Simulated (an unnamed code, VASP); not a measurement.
# One calculation of Zn, two programs

INCAR

```
PREC = Accurate
ENCUT = 520
EDIFF = 1E-6
ISMEAR = 0
SIGMA = 0.15
LREAL = False
LASPH = True
NELM = 60
ALGO = Fast
ISIF = 2
LWAVE = False
LCHARG = True
LELF = True
LVHAR = True
NBANDS = 12
```

File KPOINTS:

```
Automatic mesh
0
Gamma
  30 30 30
```

POSCAR

```
Zn
1.0
   -1.8510481791      1.5247235761      1.5247235761
    1.5247235761     -1.8510481791      1.5247235761
    1.5247235761      1.5247235761     -1.8510481791
Zn
1
Direct
    0.0000000000      0.0000000000      0.0000000000
```

Input for the unnamed code:

```yaml
crystal:
  lattice:
    - [-1.8510481791, 1.5247235761, 1.5247235761]
    - [1.5247235761, -1.8510481791, 1.5247235761]
    - [1.5247235761, 1.5247235761, -1.8510481791]
  atoms:
    - { symbol: Zn, position: [0.0, 0.0, 0.0] }
basis:
  ecutwfc: 420
kpoints:
  mp_grid: { grid: [30, 30, 30] }
hamiltonian:
  xc: lda
scf:
  occupations: { method: gaussian, width: 0.15 }
output:
  forces: true
  stress: true
  eigenvalues: true
```

Alike in both runs: task single point; functional LDA; k mesh 30 × 30 × 30; occupations gaussian, width 0.15 eV; no spin polarisation.

```csv
,VASP,unnamed code
version,VASP 6.6.1,unnamed code
potentials or method,"VASP PAW LDA potentials, release 64 (Zn)","scalar-relativistic, plane waves, PAW"
plane-wave cutoff (eV),520,420
valence electrons in the cell,12,12
```

```csv
,VASP,unnamed code,unnamed code less VASP
gap on the k mesh at the Fermi level (eV),none,none,-
pressure (GPa),27.0,26.4,-0.61
"traceless stress, the component that is largest in VASP (GPa)",31.55,30.77,-0.778
```

LDA's correlation is that of Perdew and Zunger in VASP and of Perdew and Wang (1992) in the unnamed code. A gap of «none» marks a metal or a gap that the smearing closes.
